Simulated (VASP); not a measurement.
# Tc (P6_3/mmc) in VASP: settings compared, part 2 of 2

VASP 6.6.1. The steps go on from the part before.

### 4 Electric field gradients, PBE (15.16 Å³/atom)

This run uses another cell than the first one, of 15.16 Å³/atom.

File INCAR:

```
ALGO = Normal
EDIFF = 1E-8
ENCUT = 520
GGA = PE
ISIF = 2
ISMEAR = -1
LASPH = True
LCHARG = False
LEFG = True
LREAL = False
LWAVE = False
NBANDS = 20
NELM = 100
PREC = Accurate
SIGMA = 0.08
```

File KPOINTS:

```
k-points
0
Gamma
  17 17 9
```

File POSCAR:

```
Tc
1.0
    2.7937393072      0.0000000000      0.0000000000
   -1.3968696536      2.4194492116      0.0000000000
    0.0000000000      0.0000000000      4.4842571930
Tc
2
Direct
    0.3333333333      0.6666666667      0.2500000000
    0.6666666667      0.3333333333      0.7500000000
```

Potentials or basis: VASP PAW PBE potentials, release 64 (Tc_pv).

Launch:

```console
cat potpaw_PBE.64/Tc_pv/POTCAR > POTCAR
mpirun -np 1 vasp_std > vasp.out
```

OUTCAR:

```text
EDIFF = 1E-8
   ENCUT = 520
   GGA = PE
   ISIF = 2
   ISMEAR = -1
   LASPH = True
   LREAL = False
   NELM = 100
   PREC = Accurate

 ion  position               nearest neighbor table
   1  0.333  0.667  0.250-   2 2.76   2 2.76   2 2.76   2 2.76   2 2.76   2 2.76
   2  0.667  0.333  0.750-   1 2.76   1 2.76   1 2.76   1 2.76   1 2.76   1 2.76

  LATTYP: Found a hexagonal cell.
 ALAT       =     2.7937393072
 C/A-ratio  =     1.6051093892

  Lattice vectors:

 A1 = (   2.7937393072,   0.0000000000,   0.0000000000)
 A2 = (  -1.3968696536,   2.4194492116,   0.0000000000)
 A3 = (   0.0000000000,   0.0000000000,   4.4842571930)

Analysis of symmetry for initial positions (statically):
=====================================================================
 Subroutine PRICEL returns:
 Original cell was already a primitive cell.

 Routine SETGRP: Setting up the symmetry group for a
 hexagonal supercell.

 Subroutine GETGRP returns: Found 24 space group operations
 (whereof 12 operations were pure point group operations)
 out of a pool of 24 trial point group operations.

The static configuration has the point symmetry D_3d.
 The point group associated with its full space group is D_6h.

Analysis of symmetry for dynamics (positions and initial velocities):
=====================================================================
 Subroutine PRICEL returns:
 Original cell was already a primitive cell.

 Routine SETGRP: Setting up the symmetry group for a
 hexagonal supercell.

 Subroutine GETGRP returns: Found 24 space group operations
 (whereof 12 operations were pure point group operations)
[... 157 lines left out ...]

 k-point     1 :       0.0000    0.0000    0.0000
  band No.  band energies     occupation
      1     -27.6210      2.00000
      2     -26.7086      2.00000
      3     -26.7086      2.00000
      4     -26.5532      2.00000
      5     -26.5532      2.00000
      6     -26.5200      2.00000
[... 541 lines left out ...]
     19      21.6548      0.00000
     20      25.0630      0.00000

 [... further k-points ...]

------------------------ aborting loop because EDIFF is reached ----------------------------------------

  FORCE on cell =-STRESS in cart. coord.  units (eV):
  Direction    XX          YY          ZZ          XY          YZ          ZX
  --------------------------------------------------------------------------------------
  -------------------------------------------------------------------------------------
  Total       -2.4642904     -2.4642904     -2.7140769     -0.0000000     -0.0000000      0.0000000
  in kB     -130.2595493   -130.2595493   -143.4629755     -0.0000000     -0.0000000      0.0000000
  external PRESSURE =    -134.6606914 kB  Pullay stress =       0.0000000 kB

 VOLUME and BASIS-vectors are now :
 -----------------------------------------------------------------------------
  energy-cutoff  :      520.00
  volume of cell :       30.31
      direct lattice vectors                 reciprocal lattice vectors
     2.793739307  0.000000000  0.000000000     0.357943204  0.206658605  0.000000000
    -1.396869654  2.419449212  0.000000000     0.000000000  0.413317211  0.000000000
     0.000000000  0.000000000  4.484257193     0.000000000  0.000000000  0.223002374

 POSITION                                       TOTAL-FORCE (eV/Angst)
 -----------------------------------------------------------------------------------
     -0.00000      1.61297      1.12106         0.000000      0.000000      0.000000
      1.39687      0.80648      3.36319        -0.000000     -0.000000      0.000000
 -----------------------------------------------------------------------------------
    total drift:                                0.000000     -0.000000      0.000000

  FREE ENERGIE OF THE ION-ELECTRON SYSTEM (eV)
  ---------------------------------------------------
  free  energy   TOTEN  =       -20.6587111645 eV

  energy  without entropy=      -20.6134285990  energy(sigma->0) =      -20.63606988

 Electric field gradients (V/A^2)
---------------------------------------------------------------------
 ion       V_xx      V_yy      V_zz      V_xy      V_xz      V_yz
---------------------------------------------------------------------
   1       8.047     8.047   -16.094    -0.000     0.000    -0.000
   2       8.047     8.047   -16.094    -0.000    -0.000     0.000
---------------------------------------------------------------------

 Electric field gradients after diagonalization (V/A^2)
 (convention: |V_zz| > |V_xx| > |V_yy|)
----------------------------------------------------------------------
 ion       V_xx      V_yy      V_zz     asymmetry (V_yy - V_xx)/ V_zz
----------------------------------------------------------------------
   1       8.047     8.047   -16.094       0.000
   2       8.047     8.047   -16.094       0.000
----------------------------------------------------------------------

           NMR quadrupolar parameters

 Cq : quadrupolar parameter    Cq=e*Q*V_zz/h
 eta: asymmetry parameters     (V_yy - V_xx)/ V_zz
 Q  : nuclear electric quadrupole moment in mb (millibarn)
----------------------------------------------------------------------
 ion       Cq(MHz)       eta       Q (mb)
----------------------------------------------------------------------
   1      -0.039       0.000       1.000
   2      -0.039       0.000       1.000
----------------------------------------------------------------------
```

OSZICAR:

```text
N       E                     dE             d eps       ncg     rms          rms(c)
DAV:   1     0.313979261381E+03    0.31398E+03   -0.16325E+04  6608   0.136E+03
DAV:   2    -0.143794093917E+02   -0.32836E+03   -0.32134E+03  7032   0.406E+02
DAV:   3    -0.221403984282E+02   -0.77610E+01   -0.77095E+01  7524   0.734E+01
DAV:   4    -0.221876981738E+02   -0.47300E-01   -0.47295E-01  7260   0.637E+00
DAV:   5    -0.221881547817E+02   -0.45661E-03   -0.45660E-03  7524   0.609E-01    0.215E+01
DAV:   6    -0.208023265045E+02    0.13858E+01   -0.28204E+00  7188   0.157E+01    0.588E+00
DAV:   7    -0.206675043256E+02    0.13482E+00   -0.36691E-01  7472   0.531E+00    0.800E-01
DAV:   8    -0.206586515704E+02    0.88528E-02   -0.66100E-03  6748   0.768E-01    0.150E-01
DAV:   9    -0.206587105095E+02   -0.58939E-04   -0.24002E-04  7632   0.146E-01    0.184E-02
DAV:  10    -0.206587116441E+02   -0.11346E-05   -0.11851E-05  7316   0.274E-02    0.982E-03
DAV:  11    -0.206587114348E+02    0.20923E-06   -0.15338E-06  7472   0.114E-02    0.155E-03
DAV:  12    -0.206587111279E+02    0.30692E-06   -0.44320E-08  7256   0.164E-03    0.358E-04
DAV:  13    -0.206587111695E+02   -0.41616E-07   -0.25726E-09  3908   0.436E-04    0.919E-05
DAV:  14    -0.206587111645E+02    0.50250E-08   -0.21570E-10  3524   0.126E-04
   1 F= -.20658711E+02 E0= -.20636070E+02  d E =-.452826E-01
```

Run time: 31 s. Hardware: 1 thread of Intel Xeon 6975P-C (Granite Rapids), shared host; peak memory 0.21 GiB.

What came out:

| Item | Value |
| --- | --- |
| Free energy | -20.6587 eV |
| Pressure | -13.5 GPa |
| Band gap on the k mesh | zero (bands 13 and 14 overlap by 2.79 eV) |
| Largest electric field gradient by atom | Tc -16.1 V/Å² |

Levels at points of the mesh, in eV from the Fermi level:
| k point | band 10 | band 11 | band 12 | band 13 | band 14 | band 15 | band 16 | band 17 |
| --- | --- | --- | --- | --- | --- | --- | --- | --- |
| (0.00, 0.00, 0.00) | -1.40 | -1.35 | -0.75 | -0.75 | -0.09 | -0.09 | 1.53 | 2.34 |

Electric field gradients, principal values (V/Å²):
| atom | least | middle | greatest (by size) |
| --- | --- | --- | --- |
| 1 Tc | 8.047 | 8.047 | -16.094 |
| 2 Tc | 8.047 | 8.047 | -16.094 |

Caveat: the cell stands under tension; without QUAD_EFG the Cq values of the log hold for a quadrupole moment of 1 mb, not for the nuclei.

### 5 Electric field gradients, PBEsol

This run uses another cell than the first one, of 15.16 Å³/atom.

File INCAR:

```
PREC = Accurate
ENCUT = 520
EDIFF = 1E-8
ISMEAR = -1
SIGMA = 0.08
LREAL = F
LASPH = T
NELM = 80
ALGO = Normal
ISIF = 2
LWAVE = F
LCHARG = F
GGA = PS
LEFG = T
NBANDS = 20
```

File KPOINTS:

```
regular mesh
0
Gamma
  17 17 9
```

POSCAR is that of step 4.

Potentials or basis: VASP PAW PBE potentials, release 64 (Tc_pv).

Launch:

```console
cat potpaw_PBE.64/Tc_pv/POTCAR > POTCAR
mpirun -np 1 vasp_std > vasp.out
```

OUTCAR:

```text
PREC = Accurate
   ENCUT = 520
   EDIFF = 1E-8
   ISMEAR = -1
   LREAL = F
   LASPH = T
   NELM = 80
   ISIF = 2
   GGA = PS

 ion  position               nearest neighbor table
   1  0.333  0.667  0.250-   2 2.76   2 2.76   2 2.76   2 2.76   2 2.76   2 2.76
   2  0.667  0.333  0.750-   1 2.76   1 2.76   1 2.76   1 2.76   1 2.76   1 2.76

  LATTYP: Found a hexagonal cell.
 ALAT       =     2.7937393072
 C/A-ratio  =     1.6051093892

  Lattice vectors:

 A1 = (   2.7937393072,   0.0000000000,   0.0000000000)
 A2 = (  -1.3968696536,   2.4194492116,   0.0000000000)
 A3 = (   0.0000000000,   0.0000000000,   4.4842571930)

Analysis of symmetry for initial positions (statically):
=====================================================================
 Subroutine PRICEL returns:
 Original cell was already a primitive cell.

 Routine SETGRP: Setting up the symmetry group for a
 hexagonal supercell.

 Subroutine GETGRP returns: Found 24 space group operations
 (whereof 12 operations were pure point group operations)
 out of a pool of 24 trial point group operations.

The static configuration has the point symmetry D_3d.
 The point group associated with its full space group is D_6h.

Analysis of symmetry for dynamics (positions and initial velocities):
=====================================================================
 Subroutine PRICEL returns:
 Original cell was already a primitive cell.

 Routine SETGRP: Setting up the symmetry group for a
 hexagonal supercell.

 Subroutine GETGRP returns: Found 24 space group operations
 (whereof 12 operations were pure point group operations)
[... 158 lines left out ...]
 k-point     1 :       0.0000    0.0000    0.0000
  band No.  band energies     occupation
      1     -27.7037      2.00000
      2     -26.7845      2.00000
      3     -26.7845      2.00000
      4     -26.6281      2.00000
      5     -26.6281      2.00000
      6     -26.5947      2.00000
[... 541 lines left out ...]
     19      21.4803      0.00000
     20      24.8848      0.00000

 [... further k-points ...]

------------------------ aborting loop because EDIFF is reached ----------------------------------------

  FORCE on cell =-STRESS in cart. coord.  units (eV):
  Direction    XX          YY          ZZ          XY          YZ          ZX
  --------------------------------------------------------------------------------------
  -------------------------------------------------------------------------------------
  Total       -4.0944765     -4.0944765     -4.3638377     -0.0000000      0.0000000      0.0000000
  in kB     -216.4293026   -216.4293026   -230.6674276     -0.0000000      0.0000000      0.0000000
  external PRESSURE =    -221.1753443 kB  Pullay stress =       0.0000000 kB

 VOLUME and BASIS-vectors are now :
 -----------------------------------------------------------------------------
  energy-cutoff  :      520.00
  volume of cell :       30.31
      direct lattice vectors                 reciprocal lattice vectors
     2.793739307  0.000000000  0.000000000     0.357943204  0.206658605  0.000000000
    -1.396869654  2.419449212  0.000000000     0.000000000  0.413317211  0.000000000
     0.000000000  0.000000000  4.484257193     0.000000000  0.000000000  0.223002374

 POSITION                                       TOTAL-FORCE (eV/Angst)
 -----------------------------------------------------------------------------------
     -0.00000      1.61297      1.12106         0.000000     -0.000000      0.000000
      1.39687      0.80648      3.36319        -0.000000      0.000000      0.000000
 -----------------------------------------------------------------------------------
    total drift:                                0.000000     -0.000000      0.000000

  FREE ENERGIE OF THE ION-ELECTRON SYSTEM (eV)
  ---------------------------------------------------
  free  energy   TOTEN  =       -22.3813185092 eV

  energy  without entropy=      -22.3362839297  energy(sigma->0) =      -22.35880122

 Electric field gradients (V/A^2)
---------------------------------------------------------------------
 ion       V_xx      V_yy      V_zz      V_xy      V_xz      V_yz
---------------------------------------------------------------------
   1       8.342     8.342   -16.685    -0.000     0.000    -0.000
   2       8.342     8.342   -16.685    -0.000    -0.000     0.000
---------------------------------------------------------------------

 Electric field gradients after diagonalization (V/A^2)
 (convention: |V_zz| > |V_xx| > |V_yy|)
----------------------------------------------------------------------
 ion       V_xx      V_yy      V_zz     asymmetry (V_yy - V_xx)/ V_zz
----------------------------------------------------------------------
   1       8.343     8.342   -16.685       0.000
   2       8.343     8.342   -16.685       0.000
----------------------------------------------------------------------

           NMR quadrupolar parameters

 Cq : quadrupolar parameter    Cq=e*Q*V_zz/h
 eta: asymmetry parameters     (V_yy - V_xx)/ V_zz
 Q  : nuclear electric quadrupole moment in mb (millibarn)
----------------------------------------------------------------------
 ion       Cq(MHz)       eta       Q (mb)
----------------------------------------------------------------------
   1      -0.040       0.000       1.000
   2      -0.040       0.000       1.000
----------------------------------------------------------------------
```

OSZICAR:

```text
N       E                     dE             d eps       ncg     rms          rms(c)
DAV:   1     0.311830949429E+03    0.31183E+03   -0.16292E+04  6608   0.135E+03
DAV:   2    -0.163703794607E+02   -0.32820E+03   -0.32124E+03  7028   0.406E+02
DAV:   3    -0.241207353595E+02   -0.77504E+01   -0.76949E+01  7548   0.732E+01
DAV:   4    -0.241681162583E+02   -0.47381E-01   -0.47374E-01  7244   0.635E+00
DAV:   5    -0.241685647260E+02   -0.44847E-03   -0.44847E-03  7544   0.602E-01    0.229E+01
DAV:   6    -0.225474595970E+02    0.16211E+01   -0.33239E+00  7216   0.168E+01    0.602E+00
DAV:   7    -0.223927507998E+02    0.15471E+00   -0.40395E-01  7468   0.543E+00    0.797E-01
DAV:   8    -0.223814767115E+02    0.11274E-01   -0.68619E-03  6812   0.812E-01    0.200E-01
DAV:   9    -0.223813105832E+02    0.16613E-03   -0.34122E-04  7596   0.172E-01    0.255E-02
DAV:  10    -0.223813189702E+02   -0.83870E-05   -0.21362E-05  7252   0.351E-02    0.131E-02
DAV:  11    -0.223813186927E+02    0.27750E-06   -0.17766E-06  7512   0.123E-02    0.123E-03
DAV:  12    -0.223813185007E+02    0.19201E-06   -0.52015E-08  7240   0.176E-03    0.358E-04
DAV:  13    -0.223813185092E+02   -0.85324E-08   -0.36452E-09  3856   0.517E-04
   1 F= -.22381319E+02 E0= -.22358801E+02  d E =-.450346E-01
```

Wall time 29 s (1 thread of Intel Xeon 6975P-C (Granite Rapids), shared host); peak memory 0.21 GiB.

What came out:

```
Free energy                             : -22.3813 eV
Pressure                                : -22.1 GPa
Band gap on the k mesh                  : zero (bands 13 and 14 overlap by 2.80 eV)
Largest electric field gradient by atom : Tc -16.7 V/Å²
```

Stress tensor (GPa, compression positive):
```
-21.64   0.00   0.00
  0.00 -21.64   0.00
  0.00   0.00 -23.07
```

Electric field gradients, principal values (V/Å²):
```tsv
atom	least	middle	greatest (by size)
1 Tc	8.342	8.343	-16.685
2 Tc	8.342	8.343	-16.685
```

Caveat: the cell stands under tension; without QUAD_EFG the Cq values of the log hold for a quadrupole moment of 1 mb, not for the nuclei; the PAW data sets were made with another functional, which shifts forces and pressure a little.

### 6 Single point, PBE

This run uses another cell than the first one, of 14.30 Å³/atom.

File POSCAR:

```
Tc
1.0
    2.7400001704      0.0000000000      0.0000000000
   -1.3700000852      2.3729097540      0.0000000000
    0.0000000000      0.0000000000      4.3980000000
Tc
2
Direct
    0.3333333333      0.6666666667      0.2500000000
    0.6666666667      0.3333333333      0.7500000000
```

File INCAR.step1:

```
PREC = Accurate
ENCUT = 520
EDIFF = 1E-6
ISMEAR = -1
SIGMA = 0.08
LREAL = F
LASPH = T
NELM = 60
ALGO = Normal
ISIF = 2
LWAVE = F
LCHARG = T
LMAXMIX = 4
GGA = PE
NBANDS = 20
```

File KPOINTS.step1:

```
regular mesh
0
Gamma
  17 17 9
```

File INCAR.step2:

```
PREC = Accurate
ENCUT = 520
EDIFF = 1E-6
ISMEAR = -5
SIGMA = 0.08
LREAL = F
LASPH = T
NELM = 60
ALGO = Normal
ISIF = 2
LWAVE = F
LCHARG = F
LMAXMIX = 4
GGA = PE
LORBIT = 10
NEDOS = 2001
ICHARG = 11
```

File KPOINTS.step2:

```
regular mesh
0
Gamma
  26 26 14
```

Potentials or basis: VASP PAW PBE potentials, release 64 (Tc_pv).

Launch:

```console
cat potpaw_PBE.64/Tc_pv/POTCAR > POTCAR
cp INCAR.step1 INCAR
cp KPOINTS.step1 KPOINTS
mpirun -np 1 vasp_std > vasp.out
cp INCAR.step2 INCAR
cp KPOINTS.step2 KPOINTS
mpirun -np 1 vasp_std > vasp.out
```

Wall time 70 s (1 thread of Intel Xeon 6975P-C (Granite Rapids), shared host); peak memory 0.34 GiB.

The run converged. Its results:

| Quantity | Value |
| --- | --- |
| Valence electrons inside the program's atomic spheres | Tc 12.10 |

Levels at points of the mesh, in eV from the Fermi level:
| k point | band 10 | band 11 | band 12 | band 13 | band 14 | band 15 | band 16 | band 17 |
| --- | --- | --- | --- | --- | --- | --- | --- | --- |
| (0.00, 0.00, 0.00) | -1.54 | -1.48 | -0.82 | -0.82 | -0.11 | -0.11 | 1.68 | 2.55 |
| (0.50, 0.00, 0.00) | -1.88 | -1.14 | -0.91 | -0.49 | 2.95 | 3.33 | 3.37 | 5.33 |
| (0.00, 0.00, 0.50) | -1.87 | -1.67 | -1.67 | -1.67 | -1.67 | 1.87 | 1.87 | 1.87 |
| (0.50, 0.00, 0.50) | -3.68 | 0.15 | 0.15 | 1.44 | 1.44 | 3.20 | 3.20 | 4.39 |

### 7 The runs side by side

| task | level | cell | k mesh for the DOS | occupations for the DOS | gap on the mesh (eV) | pressure (GPa) |
| --- | --- | --- | --- | --- | --- | --- |
| electric field gradients | PBE | a = 2.685, b = 2.685, c = 4.309 Å, angles 90.0, 90.0, 120.0°, 2 atoms | - | - | none | 24.4 |
| electric field gradients | PBE | a = 2.740, b = 2.740, c = 4.398 Å, angles 90.0, 90.0, 120.0°, 2 atoms | - | - | none | 2.5 |
| electric field gradients | PBE | a = 2.794, b = 2.794, c = 4.484 Å, angles 90.0, 90.0, 120.0°, 2 atoms | - | - | none | -13.5 |
| electric field gradients | PBEsol | a = 2.794, b = 2.794, c = 4.484 Å, angles 90.0, 90.0, 120.0°, 2 atoms | - | - | none | -22.1 |
| single point | PBE | a = 2.740, b = 2.740, c = 4.398 Å, angles 90.0, 90.0, 120.0°, 2 atoms | 26 × 26 × 14 | tetrahedron | - | - |

Alike in all rows: potentials or basis VASP PAW PBE potentials, release 64 (Tc_pv); no spin polarisation; k mesh 17 × 17 × 9; cutoff (eV) 520; smearing fermi-dirac 0.08 eV.

Caveats: the cell stands under tension (at least some runs); the cell stands under pressure (at least some runs); the PAW data sets were made with another functional, which shifts forces and pressure a little (at least some runs).

Total energies depend on the potentials used, so only differences within one code and one set of settings carry meaning.
